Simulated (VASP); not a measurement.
# TlTe3 (Fm-3m) in VASP: a series of runs, part 2 of 2

VASP 6.6.1. The steps go on from the part before.

## 4. Single point, PBE

The input, INCAR:

```
SYSTEM = TlTe3
ALGO = Normal
EDIFF = 1E-6
ENCUT = 500
GGA = PE
GGA_COMPAT = .False.
ISIF = 2
ISMEAR = 0
LASPH = .True.
LCHARG = .True.
LELF = .True.
LREAL = .False.
LVHAR = .True.
LWAVE = .False.
NBANDS = 24
NELM = 120
PREC = Accurate
SIGMA = 0.1
```

The input, KPOINTS:

```
k-points
0
Gamma
  4 4 4
  0 0 0
```

The input, POSCAR:

```
TlTe3
1.0
    0.0000000000      4.1790893416      4.1790893416
    4.1790893416      0.0000000000      4.1790893416
    4.1790893416      4.1790893416      0.0000000000
Tl Te
1 3
Direct
    0.0000000000      0.0000000000      0.0000000000
    0.5000000000      0.5000000000      0.5000000000
    0.2500000000      0.2500000000      0.2500000000
    0.7500000000      0.7500000000      0.7500000000
```

Potentials or basis: VASP PAW PBE potentials, release 64 (Tl_d, Te).

Started as:

```bash
$ cat potpaw_PBE.64/Tl_d/POTCAR potpaw_PBE.64/Te/POTCAR > POTCAR
$ mpirun -np 1 vasp_std > vasp.out
```

OUTCAR:

```text
SYSTEM = TlTe3
   EDIFF = 1E-6
   ENCUT = 500
   GGA = PE
   ISIF = 2
   ISMEAR = 0
   LASPH = .True.
   LREAL = .False.
   NELM = 120
   PREC = Accurate

 ion  position               nearest neighbor table
   1  0.000  0.000  0.000-   4 3.62   4 3.62   4 3.62   3 3.62   3 3.62   3 3.62   4 3.62   3 3.62

   2  0.500  0.500  0.500-   3 3.62   3 3.62   3 3.62   4 3.62   4 3.62   4 3.62   4 3.62   3 3.62

   3  0.250  0.250  0.250-   1 3.62   1 3.62   1 3.62   2 3.62   2 3.62   2 3.62   2 3.62   1 3.62

   4  0.750  0.750  0.750-   2 3.62   2 3.62   2 3.62   1 3.62   1 3.62   1 3.62   2 3.62   1 3.62

  LATTYP: Found a face centered cubic cell.
 ALAT       =     8.3581786832

  Lattice vectors:

 A1 = (   0.0000000000,   4.1790893416,   4.1790893416)
 A2 = (   4.1790893416,   0.0000000000,   4.1790893416)
 A3 = (   4.1790893416,   4.1790893416,   0.0000000000)

Analysis of symmetry for initial positions (statically):
=====================================================================
 Subroutine PRICEL returns:
 Original cell was already a primitive cell.

 Routine SETGRP: Setting up the symmetry group for a
 face centered cubic supercell.

 Subroutine GETGRP returns: Found 48 space group operations
 (whereof 48 operations were pure point group operations)
 out of a pool of 48 trial point group operations.

The static configuration has the point symmetry O_h .

Analysis of symmetry for dynamics (positions and initial velocities):
=====================================================================
 Subroutine PRICEL returns:
 Original cell was already a primitive cell.

 Routine SETGRP: Setting up the symmetry group for a
 face centered cubic supercell.

[... 105 lines left out ...]
   EFERMI =   0.00;   METHOD = LEGACY
   ISMEAR =     0;   SIGMA  =   0.10  broadening in eV -4-tet -1-fermi 0-gaus
   EFERMI_NEDOS =   21; number of points for ismear=-14 and -15
   IALGO  =     38    algorithm
   IMIX   =      4    mixing-type and parameters
     AMIX     =   0.40;   BMIX     =  1.00
     AMIX_MAG =   1.60;   BMIX_MAG =  1.00
  volume/ion in A,a.u.               =      36.49       246.27
  Fermi-wavevector in a.u.,A,eV,Ry     =   0.976721  1.845735 12.979732  0.953983
  Thomas-Fermi vector in A             =   2.107362
   LORBIT       =      0    0 simple, 1 ext, 2 COOP (PROOUT), +10 PAW based schemes
   GGA     = PE    functional components
   LHFCALC =     F    Hartree Fock is set to
   AEXX    =    0.0000 exact exchange contribution
   IVDW    =     0    specifies the selected vdW correction
   LEPSILON=     F    determine dielectric tensor
   LRPA    =     F    only Hartree local field effects (RPA)
 non-spin polarized calculation
 Gauss-broadening in eV      SIGMA  =   0.10
  energy-cutoff  :      500.00
  volume of cell :      145.97
 maximum number of plane-waves:      3719
 NGX is ok and might be reduce to    48
   NGX = 21   NGY = 21   NGZ = 21

 number of electron      30.9999999 magnetization

 Free energy of the ion-electron system (eV)
  ---------------------------------------------------
  ext. energy  EPLUGINS =         0.00000000
  ---------------------------------------------------
  free energy    TOTEN  =       -10.48768494 eV

  energy without entropy =      -10.45873635  energy(sigma->0) =      -10.47321064

 E-fermi :   4.4619     XC(G=0):  -8.9765

 val. band max:        4.3727764720   @ k =   0.2500   0.0000   0.0000
 cond. band min:       4.4686415818   @ k =  -0.2500   0.2500   0.0000
 fundamental gap:      0.0958651098
 Fermi energy:         4.4618915262

 k-point     1 :       0.0000    0.0000    0.0000
  band No.  band energies     occupation
      1      -7.3218      2.00000
      2      -6.2754      2.00000
      3      -6.2754      2.00000
      4      -6.2754      2.00000
      5      -6.2511      2.00000
      6      -6.2511      2.00000
[... 205 lines left out ...]
     23      11.3634      0.00000
     24      11.8329      0.00000

------------------------ aborting loop because EDIFF is reached ----------------------------------------

  FORCE on cell =-STRESS in cart. coord.  units (eV):
  Direction    XX          YY          ZZ          XY          YZ          ZX
  --------------------------------------------------------------------------------------
  -------------------------------------------------------------------------------------
  Total       -4.5994240     -4.5994240     -4.5994240     -0.0000000     -0.0000000      0.0000000
  in kB      -50.4822924    -50.4822924    -50.4822924     -0.0000000     -0.0000000      0.0000000
  external PRESSURE =     -50.4822924 kB  Pullay stress =       0.0000000 kB

 VOLUME and BASIS-vectors are now :
 -----------------------------------------------------------------------------
  energy-cutoff  :      500.00
  volume of cell :      145.97
      direct lattice vectors                 reciprocal lattice vectors
     0.000000000  4.179089342  4.179089342    -0.119643290  0.119643290  0.119643290
     4.179089342  0.000000000  4.179089342     0.119643290 -0.119643290  0.119643290
     4.179089342  4.179089342  0.000000000     0.119643290  0.119643290 -0.119643290

 POSITION                                       TOTAL-FORCE (eV/Angst)
 -----------------------------------------------------------------------------------
      0.00000      0.00000      0.00000         0.000000     -0.000000     -0.000000
      4.17909      4.17909      4.17909         0.000000     -0.000000     -0.000000
      2.08954      2.08954      2.08954         0.000000      0.000000     -0.000000
      6.26863      6.26863      6.26863        -0.000000     -0.000000      0.000000
 -----------------------------------------------------------------------------------
    total drift:                               -0.000000     -0.000000     -0.000000

  FREE ENERGIE OF THE ION-ELECTRON SYSTEM (eV)
  ---------------------------------------------------
  free  energy   TOTEN  =       -10.4876849384 eV

  energy  without entropy=      -10.4587363465  energy(sigma->0) =      -10.47321064
```

It took 43 s on 1 thread of Intel Xeon 8481C, shared host; peak memory 0.31 GiB.

Results:

* Free energy: -10.4877 eV
* Pressure: -5.0 GPa
* Band gap on the k mesh: zero (an odd number of electrons rules out a gap without spin polarisation)

Levels at points of the mesh, in eV from the Fermi level:
| k point | band 12 | band 13 | band 14 | band 15 | band 16 | band 17 | band 18 | band 19 |
| --- | --- | --- | --- | --- | --- | --- | --- | --- |
| (0.00, 0.00, 0.00) | -2.27 | -2.01 | -2.01 | -2.01 | -0.42 | -0.42 | -0.42 | 4.26 |
| (0.50, 0.00, 0.00) | -1.92 | -1.92 | -1.54 | -1.25 | 0.57 | 0.57 | 0.90 | 3.20 |
| (0.50, 0.50, 0.00) | -1.28 | -0.70 | -0.19 | -0.19 | 0.14 | 0.47 | 0.47 | 3.55 |

Caveat: the cell stands under tension; spin-orbit coupling is left out, which moves the levels of the heavy elements; an odd number of electrons without spin polarisation forces a metal; a magnetic or distorted state may lie lower.

## 5. Overview

| task | cell | k mesh | gap on the mesh (eV) | pressure (GPa) |
| --- | --- | --- | --- | --- |
| relaxation of cell and atoms | relaxed from a = 5.910 Å, angles 60.0°, 4 atoms | 4 × 4 × 4 | none | -0.1 |
| single point | a = 5.531 Å, angles 60.0°, 4 atoms | 10 × 10 × 10 | none | 0.0 |
| single point | a = 5.910 Å, angles 60.0°, 4 atoms | 4 × 4 × 4 | none | -5.0 |

Alike in all rows: level PBE; potentials or basis VASP PAW PBE potentials, release 64 (Tl_d, Te); no spin polarisation; cutoff (eV) 500; smearing gaussian 0.1 eV.

Caveats: spin-orbit coupling is left out, which moves the levels of the heavy elements; an odd number of electrons without spin polarisation forces a metal; a magnetic or distorted state may lie lower; the cell stands under tension (at least some runs).

Total energies depend on the potentials used, so only differences within one code and one set of settings carry meaning.

The gap in the log of VASP goes by the Fermi energy; the results here count the filled bands.